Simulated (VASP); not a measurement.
# BiAs (wurtzite type) (P6_3mc) in VASP: electric field gradients with PBE

Aim: the electric field gradients of BiAs (wurtzite type) with PBE.

Program: VASP 6.6.1. These are calculated values, not measurements. Logs are shortened: lines on timing, memory, paths and dates and some standing lists are left out, and cuts for length are marked.

### 1 The cell of the first run

The structure is hexagonal, space group P6_3mc (No. 186). Conventional cell: a = 5.034 Å, b = 5.034 Å, c = 6.496 Å, α = 90.00°, β = 90.00°, γ = 120.00°. As (site symmetry 3m) has 5 Bi at 2.80 to 3.70 Å within 3.7 Å. Bi (site symmetry 3m) has 5 As at 2.80 to 3.70 Å within 3.7 Å.

### 2 Electric field gradients, PBE

The input, INCAR:

```
SYSTEM = BiAs
ALGO = Normal
EDIFF = 1E-8
ENCUT = 520
GGA = PE
ISIF = 2
ISMEAR = -1
LASPH = .True.
LCHARG = .False.
LEFG = .True.
LREAL = .False.
LWAVE = .False.
NBANDS = 28
NELM = 80
PREC = Accurate
SIGMA = 0.08
```

The input, KPOINTS:

```
k-points
0
Gamma
  10 10 6
  0 0 0
```

The input, POSCAR:

```
BiAs
1.0
    5.0342678755      0.0000000000      0.0000000000
   -2.5171339378      4.3598038696      0.0000000000
    0.0000000000      0.0000000000      6.4956657388
As Bi
2 2
Direct
    0.3333333333      0.6666666667     -0.0274116503
    0.6666666667      0.3333333333      0.4725883497
    0.3333333333      0.6666666667      0.4034116503
    0.6666666667      0.3333333333      0.9034116503
```

Potentials or basis: VASP PAW PBE potentials, release 64 (As, Bi_d).

Command:

```bash
$ cat potpaw_PBE.64/As/POTCAR potpaw_PBE.64/Bi_d/POTCAR > POTCAR
$ mpirun -np 1 vasp_std > vasp.out
```

OUTCAR:

```text
SYSTEM = BiAs
   EDIFF = 1E-8
   ENCUT = 520
   GGA = PE
   ISIF = 2
   ISMEAR = -1
   LASPH = .True.
   LREAL = .False.
   NELM = 80
   PREC = Accurate

 ion  position               nearest neighbor table
   1  0.333  0.667  0.973-   3 2.80   4 2.94   4 2.94   4 2.94
   2  0.667  0.333  0.473-   4 2.80   3 2.94   3 2.94   3 2.94
   3  0.333  0.667  0.403-   1 2.80   2 2.94   2 2.94   2 2.94
   4  0.667  0.333  0.903-   2 2.80   1 2.94   1 2.94   1 2.94

  LATTYP: Found a hexagonal cell.
 ALAT       =     5.0342678755
 C/A-ratio  =     1.2902900480

  Lattice vectors:

 A1 = (   5.0342678755,   0.0000000000,   0.0000000000)
 A2 = (  -2.5171339378,   4.3598038696,   0.0000000000)
 A3 = (   0.0000000000,   0.0000000000,   6.4956657388)

Analysis of symmetry for initial positions (statically):
=====================================================================
 Subroutine PRICEL returns:
 Original cell was already a primitive cell.

 Routine SETGRP: Setting up the symmetry group for a
 hexagonal supercell.

 Subroutine GETGRP returns: Found 12 space group operations
 (whereof  6 operations were pure point group operations)
 out of a pool of 24 trial point group operations.

The static configuration has the point symmetry C_3v.
 The point group associated with its full space group is C_6v.

Analysis of symmetry for dynamics (positions and initial velocities):
=====================================================================
 Subroutine PRICEL returns:
 Original cell was already a primitive cell.

 Routine SETGRP: Setting up the symmetry group for a
 hexagonal supercell.

 Subroutine GETGRP returns: Found 12 space group operations
 (whereof  6 operations were pure point group operations)
 out of a pool of 24 trial point group operations.

The dynamic configuration has the point symmetry C_3v.
 The point group associated with its full space group is C_6v.

 Subroutine INISYM returns: Found 12 space group operations
 (whereof  6 operations are pure point group operations),
 and found     1 'primitive' translations

----------------------------------------------------------------------------------------

                                     Primitive cell

  volume of cell :     142.5696

  direct lattice vectors                    reciprocal lattice vectors
     5.034267876  0.000000000  0.000000000     0.198638615  0.114684058  0.000000000
    -2.517133938  4.359803870  0.000000000     0.000000000  0.229368116  0.000000000
     0.000000000  0.000000000  6.495665739     0.000000000  0.000000000  0.153948808

  length of vectors
     5.034267876  5.034267875  6.495665739     0.229368116  0.229368116  0.153948808

  position of ions in fractional coordinates (direct lattice)
     0.333333333  0.666666667  0.972588350
     0.666666667  0.333333333  0.472588350
     0.333333333  0.666666667  0.403411650
     0.666666667  0.333333333  0.903411650

  ion indices of the primitive-cell ions
   primitive index   ion index
                 1           1
                 2           2
                 3           3
                 4           4

----------------------------------------------------------------------------------------

 KPOINTS: k-points

Automatic generation of k-mesh.
 Grid dimensions read from file:
 generate k-points for:   10   10    6

 Generating k-lattice:

  Cartesian coordinates                     Fractional coordinates (reciprocal lattice)
     0.019863862  0.011468406  0.000000000     0.100000000 -0.000000000  0.000000000
     0.000000000  0.022936812  0.000000000     0.000000000  0.100000000  0.000000000
     0.000000000  0.000000000  0.025658135     0.000000000  0.000000000  0.166666667

  Length of vectors
     0.022936812  0.022936812  0.025658135

[... 39 lines left out ...]
   dimension x,y,z NGXF=    80 NGYF=   80 NGZF=   96
   ions per type =               2   2
   NGX,Y,Z   is equivalent  to a cutoff of  13.21, 13.21, 12.28 a.u.
   NGXF,Y,Z  is equivalent  to a cutoff of  26.42, 26.42, 24.57 a.u.
 SYSTEM =  BiAs
   PREC   = accura    normal or accurate (medium, high low for compatibility)
   ISTART =      0    job   : 0-new  1-cont  2-samecut
   ICHARG =      2    charge: 1-file 2-atom 10-const
   ISPIN  =      1    spin polarized calculation?
   LNONCOLLINEAR =      F non collinear calculations
   LSORBIT =      F    spin-orbit coupling
   LASPH  =      T    aspherical Exc in radial PAW
   ENCUT  =  520.0 eV  38.22 Ry    6.18 a.u.   9.36  9.36 12.08*2*pi/ulx,y,z
   NELM   =     80;   NELMIN=  2; NELMDL= -5     # of ELM steps
   EDIFF  = 0.1E-07   stopping-criterion for ELM
   LREAL  =      F    real-space projection
   EDIFFG = 0.1E-06   stopping-criterion for IOM
   NSW    =      0    number of steps for IOM
   IBRION =     -1    ionic relax: 0-MD 1-quasi-New 2-CG
   NFREE  =      0    steps in history (QN), initial steepest desc. (CG)
   ISIF   =      2    stress and relaxation
   ISYM   =      2    0-nonsym 1-usesym 2-fastsym
   POTIM  = 0.5000    time-step for ionic-motion
   TEBEG  =    0.0;   TEEND  =   0.0 temperature during run
   PSTRESS=    0.0 pullay stress
   NELECT =      40.0000    total number of electrons
   NUPDOWN=      -1.0000    fix difference up-down
   EMIN   =  10.00;   EMAX   =-10.00  energy-range for DOS
   EFERMI =   0.00;   METHOD = LEGACY
   ISMEAR =    -1;   SIGMA  =   0.08  broadening in eV -4-tet -1-fermi 0-gaus
   EFERMI_NEDOS =   21; number of points for ismear=-14 and -15
   IALGO  =     38    algorithm
   IMIX   =      4    mixing-type and parameters
     AMIX     =   0.40;   BMIX     =  1.00
     AMIX_MAG =   1.60;   BMIX_MAG =  1.00
  volume/ion in A,a.u.               =      35.64       240.53
  Fermi-wavevector in a.u.,A,eV,Ry     =   1.071731  2.025278 15.627755  1.148608
  Thomas-Fermi vector in A             =   2.207480
   LORBIT       =      0    0 simple, 1 ext, 2 COOP (PROOUT), +10 PAW based schemes
   GGA     = PE    functional components
   LHFCALC =     F    Hartree Fock is set to
   AEXX    =    0.0000 exact exchange contribution
   IVDW    =     0    specifies the selected vdW correction
   LEPSILON=     F    determine dielectric tensor
   LRPA    =     F    only Hartree local field effects (RPA)
 non-spin polarized calculation
  energy-cutoff  :      520.00
  volume of cell :      142.57
 maximum number of plane-waves:      3861
 NGX is ok and might be reduce to    40

 number of electron      40.0000001 magnetization

 Free energy of the ion-electron system (eV)
  ---------------------------------------------------
  ext. energy  EPLUGINS =         0.00000000
  ---------------------------------------------------
  free energy    TOTEN  =       -16.83273426 eV

  energy without entropy =      -16.82004190  energy(sigma->0) =      -16.82638808

 E-fermi :   4.2342     XC(G=0):  -8.4456

 val. band max:        4.1715755227   @ k =   0.3000   0.3000   0.0000
 cond. band min:       4.3518958896   @ k =   0.1000  -0.0000   0.0000
 fundamental gap:      0.1803203669
 Fermi energy:         4.2342101859

 k-point     1 :       0.0000    0.0000    0.0000
  band No.  band energies     occupation
      1     -19.0978      2.00000
      2     -19.0837      2.00000
      3     -19.0837      2.00000
      4     -19.0830      2.00000
      5     -19.0825      2.00000
      6     -19.0825      2.00000
[... 733 lines left out ...]
     27       8.9466      0.00000
     28       9.5149      0.00000

 [... further k-points ...]

------------------------ aborting loop because EDIFF is reached ----------------------------------------

  FORCE on cell =-STRESS in cart. coord.  units (eV):
  Direction    XX          YY          ZZ          XY          YZ          ZX
  --------------------------------------------------------------------------------------
  -------------------------------------------------------------------------------------
  Total        0.0070306      0.0070306      0.0331106     -0.0000000      0.0000000     -0.0000000
  in kB        0.0790092      0.0790092      0.3720921     -0.0000000      0.0000000     -0.0000000
  external PRESSURE =       0.1767035 kB  Pullay stress =       0.0000000 kB

 VOLUME and BASIS-vectors are now :
 -----------------------------------------------------------------------------
  energy-cutoff  :      520.00
  volume of cell :      142.57
      direct lattice vectors                 reciprocal lattice vectors
     5.034267876  0.000000000  0.000000000     0.198638615  0.114684058  0.000000000
    -2.517133938  4.359803870  0.000000000     0.000000000  0.229368116  0.000000000
     0.000000000  0.000000000  6.495665739     0.000000000  0.000000000  0.153948808

 POSITION                                       TOTAL-FORCE (eV/Angst)
 -----------------------------------------------------------------------------------
     -0.00000      2.90654      6.31761        -0.000000     -0.000000     -0.008112
      2.51713      1.45327      3.06978        -0.000000     -0.000000     -0.008112
     -0.00000      2.90654      2.62043         0.000000     -0.000000      0.008112
      2.51713      1.45327      5.86826        -0.000000      0.000000      0.008112
 -----------------------------------------------------------------------------------
    total drift:                               -0.000000      0.000000     -0.000146

  FREE ENERGIE OF THE ION-ELECTRON SYSTEM (eV)
  ---------------------------------------------------
  free  energy   TOTEN  =       -16.8327342617 eV

  energy  without entropy=      -16.8200419013  energy(sigma->0) =      -16.82638808

 Electric field gradients (V/A^2)
---------------------------------------------------------------------
 ion       V_xx      V_yy      V_zz      V_xy      V_xz      V_yz
---------------------------------------------------------------------
   1      -6.360    -6.360    12.720     0.000    -0.000     0.000
   2      -6.360    -6.360    12.720     0.000     0.000    -0.000
   3      21.949    21.948   -43.898    -0.001    -0.000     0.000
   4      21.949    21.948   -43.898    -0.001     0.000    -0.000
---------------------------------------------------------------------

 Electric field gradients after diagonalization (V/A^2)
 (convention: |V_zz| > |V_xx| > |V_yy|)
----------------------------------------------------------------------
 ion       V_xx      V_yy      V_zz     asymmetry (V_yy - V_xx)/ V_zz
----------------------------------------------------------------------
   1      -6.360    -6.360    12.720       0.000
   2      -6.360    -6.360    12.720       0.000
   3      21.950    21.948   -43.898       0.000
   4      21.950    21.948   -43.898       0.000
----------------------------------------------------------------------

           NMR quadrupolar parameters

 Cq : quadrupolar parameter    Cq=e*Q*V_zz/h
 eta: asymmetry parameters     (V_yy - V_xx)/ V_zz
 Q  : nuclear electric quadrupole moment in mb (millibarn)
----------------------------------------------------------------------
 ion       Cq(MHz)       eta       Q (mb)
----------------------------------------------------------------------
   1       0.031       0.000       1.000
   2       0.031       0.000       1.000
   3      -0.106       0.000       1.000
   4      -0.106       0.000       1.000
----------------------------------------------------------------------
```

Run time: 4.9 min. Hardware: 1 thread of Intel Xeon Platinum 8275CL at 3.00GHz (Skylake/Cascade Lake), shared host; peak memory 0.38 GiB.

Results:

```
Free energy                             : -16.8327 eV
Pressure                                : 0.0 GPa
Largest force                           : 0.008 eV/Å
Band gap on the k mesh                  : 0.18 eV (least direct gap 0.91 eV)
Largest electric field gradient by atom : As +12.7; Bi -43.9 V/Å²
```

Forces in eV/Å, atoms in the order of the input:
```
As   0.000  0.000 -0.008
As   0.000  0.000 -0.008
Bi   0.000  0.000  0.008
Bi   0.000  0.000  0.008
```

Electric field gradients, principal values (V/Å²):
```tsv
atom	least	middle	greatest (by size)
1 As	-6.360	-6.360	12.720
2 As	-6.360	-6.360	12.720
3 Bi	21.948	21.950	-43.898
4 Bi	21.948	21.950	-43.898
```

Caveat: without QUAD_EFG the Cq values of the log hold for a quadrupole moment of 1 mb, not for the nuclei; spin-orbit coupling is left out, which moves the levels of the heavy elements. A k mesh can miss the band edges.
